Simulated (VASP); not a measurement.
Write the native input for VASP 6.6.1 that does the following.

- Task: single point
- Functional: PBE
- Potentials or basis: VASP PAW PBE potentials, release 64 (Ti_sv, C)
- Cutoff: 600 eV
- k mesh: 10 × 10 × 6
- Occupations: fermi-dirac, width 0.05 eV
- Spin: no spin polarisation
- Dipole correction: no
- Further INCAR settings: ALGO = Normal; EDIFF = 1e-06; NBANDS = 24

The structure of TiC (NiAs type) lies in POSCAR:

```
TiC
1.0
    2.5770952771      0.0000000000      0.0000000000
   -1.2885476386      2.2318299780      0.0000000000
    0.0000000000      0.0000000000      4.7976258613
Ti C
2 2
Direct
    0.0000000000      0.0000000000      0.0000000000
    0.0000000000      0.0000000000      0.5000000000
    0.3333333333      0.6666666667      0.2500000000
    0.6666666667      0.3333333333      0.7500000000
```

These files were run (other wordings do the same):

INCAR

```
PREC = Accurate ; ENCUT = 600
EDIFF = 1E-6 ; ISMEAR = -1
SIGMA = 0.05 ; LREAL = F
LASPH = T ; NELM = 120
ALGO = Normal ; ISIF = 2
LWAVE = F ; LCHARG = F
GGA = PE ; NBANDS = 24
GGA_COMPAT = F
```

KPOINTS

```
regular mesh
0
Gamma
  10 10 6
```

Potentials or basis: VASP PAW PBE potentials, release 64 (Ti_sv, C).

Command:

```bash
$ cat potpaw_PBE.64/Ti_sv/POTCAR potpaw_PBE.64/C/POTCAR > POTCAR
$ mpirun -np 1 vasp_std > vasp.out
```

It gave:

```
Pressure               : 236.4 GPa
Band gap on the k mesh : zero (bands 16 and 17 overlap by 1.78 eV)
```

Caveat: the cell stands under pressure.

It took 47 s on 1 thread of Intel(R) Xeon(R) Processor (Emerald Rapids), with other jobs on the host, peak memory 0.18 GiB.
